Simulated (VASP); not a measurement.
A run of VASP 6.6.1:

Contents of INCAR:

```
PREC     = Accurate       # precision mode
ENCUT    = 500            # plane-wave cutoff, eV
EDIFF    = 1E-6           # SCF threshold, eV
ISMEAR   = 0              # smearing method
SIGMA    = 0.15           # smearing width, eV
LREAL    = False          # projectors in reciprocal space
LASPH    = True           # aspherical terms in the spheres
NELM     = 120            # most SCF steps
ALGO     = Normal         # electronic algorithm
ISIF     = 2              # what is computed and relaxed
LWAVE    = False          # write WAVECAR
LCHARG   = True           # write CHGCAR
GGA      = PE             # functional
LELF     = True           # ELF
LVHAR    = True         
NBANDS   = 38             # bands
GGA_COMPAT= False
```

The input KPOINTS:

```
regular mesh
0
Gamma
  3 3 2
```

POSCAR

```
In2WSe3
1.0
    3.8603601661      0.0000000000      0.0000000000
   -1.9301800831      3.3431699716      0.0000000000
    0.0000000000      0.0000000000     12.1544083290
In W Se
2 1 3
Direct
    0.3333333333      0.6666666667      0.6536445621
    0.6666666667      0.3333333333      0.3463554379
    0.0000000000      0.0000000000      0.0000000000
    0.0000000000      0.0000000000      0.8058031653
    0.0000000000      0.0000000000      0.1941968347
    0.0000000000      0.0000000000      0.5000000000
```

Potentials or basis: VASP PAW PBE potentials, release 64 (In_d, W_sv, Se).

Launch:

```console
$ cat potpaw_PBE.64/In_d/POTCAR potpaw_PBE.64/W_sv/POTCAR potpaw_PBE.64/Se/POTCAR > POTCAR
$ mpirun -np 1 vasp_std > vasp.out
```

Hardware: 1 thread of Intel Xeon 8481C, with other jobs on the host.

Q: Estimate the wall time of this run.

A: Run time: 54 s on 1 thread of Intel Xeon 8481C, with other jobs on the host, peak memory 0.26 GiB. Counts: scf iterations 16, k points 6.
